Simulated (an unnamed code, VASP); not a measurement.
Two plane-wave programs on SiTe2

The input INCAR:

```
PREC     = Accurate       # precision mode
ENCUT    = 500            # plane-wave cutoff, eV
EDIFF    = 1E-6           # SCF threshold, eV
ISMEAR   = -1             # smearing method
SIGMA    = 0.15           # smearing width, eV
LREAL    = F              # projectors in reciprocal space
LASPH    = T              # aspherical terms in the spheres
NELM     = 120            # most SCF steps
ALGO     = Normal         # electronic algorithm
ISIF     = 2              # what is computed and relaxed
LWAVE    = F              # write WAVECAR
LCHARG   = T              # write CHGCAR
GGA      = RE             # functional
LELF     = T              # ELF
LVHAR    = T            
NBANDS   = 15             # bands
GGA_COMPAT= F
```

The input KPOINTS:

```
Automatic mesh
0
Gamma
  12 12 12
```

POSCAR

```
SiTe2
1.0
    0.0000000000      3.3209000000      3.3209000000
    3.3209000000      0.0000000000      3.3209000000
    3.3209000000      3.3209000000      0.0000000000
Si Te
1 2
Direct
    0.0000000000      0.0000000000      0.0000000000
    0.2500000000      0.2500000000      0.2500000000
    0.7500000000      0.7500000000      0.7500000000
```

Input for the unnamed code:

```yaml
crystal:
  lattice:
    - [0.0, 3.3209, 3.3209]
    - [3.3209, 0.0, 3.3209]
    - [3.3209, 3.3209, 0.0]
  atoms:
    - { symbol: Si, position: [0.0, 0.0, 0.0] }
    - { symbol: Te, position: [0.25, 0.25, 0.25] }
    - { symbol: Te, position: [0.75, 0.75, 0.75] }
basis:
  ecutwfc: 420
kpoints:
  mp_grid: { grid: [12, 12, 12] }
hamiltonian:
  xc: revpbe
scf:
  occupations: { method: fermi_dirac, width: 0.15 }
output:
  forces: true
  eigenvalues: true
  stress: true
```

Alike in both runs: task single point; functional revPBE; k mesh 12 × 12 × 12; occupations fermi-dirac, width 0.15 eV; no spin polarisation.

|  | VASP | unnamed code |
| --- | --- | --- |
| version | VASP 6.6.1 | unnamed code |
| potentials or method | VASP PAW PBE potentials, release 64 (Si, Te) | scalar-relativistic, plane waves, PAW |
| plane-wave cutoff (eV) | 500 | 420 |
| valence electrons in the cell | 16 | 36 |

VASP gave:

```
gap on the k mesh at the Fermi level (eV) : none
pressure (GPa)                            : 9.4
```

What did the unnamed code give for the same quantities?

gap on the k mesh at the Fermi level (eV): none; pressure (GPa): 9.5.

VASP's potentials were made for PBE, not for revPBE. A gap of «none» marks a metal or a gap that the smearing closes. With one functional, cell and mesh, what is left measures potentials, basis and numerics. VASP's potentials hold 16 valence electrons a cell and the unnamed code's 36, so a difference there can come from the potentials and not from the codes.

Neither program's run includes spin-orbit coupling.

Time and hardware:

- unnamed code: 13 s of wall time on 1 thread of an Arm Neoverse N1, started by `dft run input.yaml --threads 1 --pin off --max-ram 1228MiB --backend cpu --events-out ev --progress --plain --runs-dir out`.

Each run was timed once on a shared host, so it is rough. A run may also have computed things that aren't shown. The unnamed code was a development build.
